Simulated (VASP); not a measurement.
Here is a VASP 6.6.1 calculation.

The input INCAR:

```
SYSTEM = MgO
PREC     = Accurate       ! precision mode
ENCUT    = 600            ! plane-wave cutoff, eV
EDIFF    = 1E-8           ! SCF threshold, eV
ISMEAR   = 0              ! smearing method
SIGMA    = 0.01           ! smearing width, eV
LREAL    = .FALSE.        ! projectors in reciprocal space
LASPH    = .TRUE.         ! aspherical terms in the spheres
NELM     = 120            ! most SCF steps
ALGO     = Normal         ! electronic algorithm
ISIF     = 2              ! what is computed and relaxed
LWAVE    = .FALSE.        ! write WAVECAR
LCHARG   = .FALSE.        ! write CHGCAR
GGA      = PE             ! functional
NBANDS   = 11             ! bands
IBRION   = 8              ! ionic algorithm
NSW      = 1              ! ionic steps
GGA_COMPAT= .FALSE.
```

The input KPOINTS:

```
regular mesh
0
G
  8 8 8
  0 0 0
```

Contents of POSCAR:

```
MgO
1.0
    0.0000000000      2.1050000000      2.1050000000
    2.1050000000      0.0000000000      2.1050000000
    2.1050000000      2.1050000000      0.0000000000
Mg O
1 1
Direct
    0.0000000000      0.0000000000      0.0000000000
    0.5000000000      0.5000000000      0.5000000000
```

Potentials or basis: VASP PAW PBE potentials, release 64 (Mg, O).

The run is started by

```bash
$ cat potpaw_PBE.64/Mg/POTCAR potpaw_PBE.64/O/POTCAR > POTCAR
$ mpirun -np 1 vasp_std > vasp.out
```

**Question.** Estimate the highest phonon frequency at Γ, LO-TO splitting left out.

**Answer.** 397 cm⁻¹.

Phonon frequencies in cm⁻¹ (negative: imaginary):
```csv
q point,frequencies
"(0.000, 0.000, 0.000)",0 0 0 397 397 397
```

Caveat: the cell stands under pressure or tension, which shifts response properties.

Time and hardware: the PBE phonon run behind this needed 52 s on one MPI rank of Intel Xeon 8481C. The host was shared with other jobs.
